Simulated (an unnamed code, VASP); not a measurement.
Zr2AlN3 in VASP and in the unnamed code

```
Zr Al N
1.0
    -1.67883    1.67883    7.12268
     1.67883   -1.67883    7.12268
     1.67883    1.67883   -7.12268
Zr Al N
2 1 3
Direct
  0.83333 0.83333 0.00000
  0.16667 0.16667 0.00000
  0.50000 0.50000 0.00000
  0.00000 0.00000 0.00000
  0.66667 0.66667 0.00000
  0.33333 0.33333 0.00000
```

Alike in both runs: task single point; functional PBE; k mesh 8 × 8 × 8; occupations gaussian, width 0.1 eV; no spin polarisation.

|  | VASP | unnamed code |
| --- | --- | --- |
| version | VASP 6.6.1 | unnamed code |
| potentials or method | VASP PAW PBE potentials, release 64 (Zr_sv, Al, N) | scalar-relativistic, plane waves, PAW |
| plane-wave cutoff (eV) | 600 | 420 |
| valence electrons in the cell | 42 | 42 |

VASP gave:

- gap on the k mesh at the Fermi level (eV): none
- pressure (GPa): -25.9
- traceless stress, the component that is largest in VASP (GPa): 3.87
- rms of the force components (eV/Å): 0.291

Problem. Which values does the unnamed code return?

Solution. gap on the k mesh at the Fermi level (eV): none; pressure (GPa): -25.9; traceless stress, the component that is largest in VASP (GPa): 3.87; rms of the force components (eV/Å): 0.290.

Atom by atom the forces differ by 0.002 eV/Å (rms over components). A gap of «none» marks a metal or a gap that the smearing closes.

Run times:

|  | VASP | unnamed code |
| --- | --- | --- |
| wall time | not given | 18 s |
| run on | 1 core | 1 thread |
| processor | AMD EPYC 7R13 | AMD EPYC (Zen 3) |
| launch command | `mpirun -np 1 vasp_std > vasp.out` | `dft run input.yaml --threads 1 --pin off --max-ram 2560MiB --backend cpu --events-out ev --progress --plain --runs-dir out` |

Each time is that of a single run on a shared host, so it is rough. A run may also have computed things that aren't shown. The unnamed code was a development build. These times show the scale of the cost.
